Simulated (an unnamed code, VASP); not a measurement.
ScS4: VASP beside the unnamed code

```
CELL_PARAMETERS angstrom
4.30029 0.00000 0.00000
-2.15014 3.72416 0.00000
0.00000 0.00000 6.83597
ATOMIC_POSITIONS crystal
Sc 0.00000 0.00000 0.50000
S 0.33333 0.66667 0.69451
S 0.66667 0.33333 0.69451
S 0.66667 0.33333 0.30549
S 0.33333 0.66667 0.30549
```

Alike in both runs: task single point; functional PBE; k mesh 6 × 6 × 4; occupations gaussian, width 0.1 eV; no spin polarisation.

```csv
,VASP,unnamed code
version,VASP 6.6.1,unnamed code
potentials or method,"VASP PAW PBE potentials, release 64 (Sc_sv, S)","scalar-relativistic, plane waves, PAW"
plane-wave cutoff (eV),520,420
valence electrons in the cell,35,35
```

```csv
,VASP,unnamed code,unnamed code less VASP
gap on the k mesh at the Fermi level (eV),none,none,-
pressure (GPa),2.9,3.0,+0.03
"traceless stress, the component that is largest in VASP (GPa)",-1.56,-1.53,+0.029
rms of the force components (eV/Å),0.105,0.105,+0.0001
```

Atom by atom the forces differ by 0.000 eV/Å (rms over components). A gap of «none» marks a metal or a gap that the smearing closes.

Cost of the runs:

- unnamed code: 2.4 s of wall time on 1 thread of an AMD EPYC 7B13 (Zen 3), started by `dft run input.yaml --threads 1 --pin off --max-ram 2560MiB --backend cpu --events-out ev --progress --plain --runs-dir out`.

Each time is that of a single run on a shared host, so it is rough. A time includes anything else that the run computed. The unnamed code was a development build. These times show the scale of the cost.
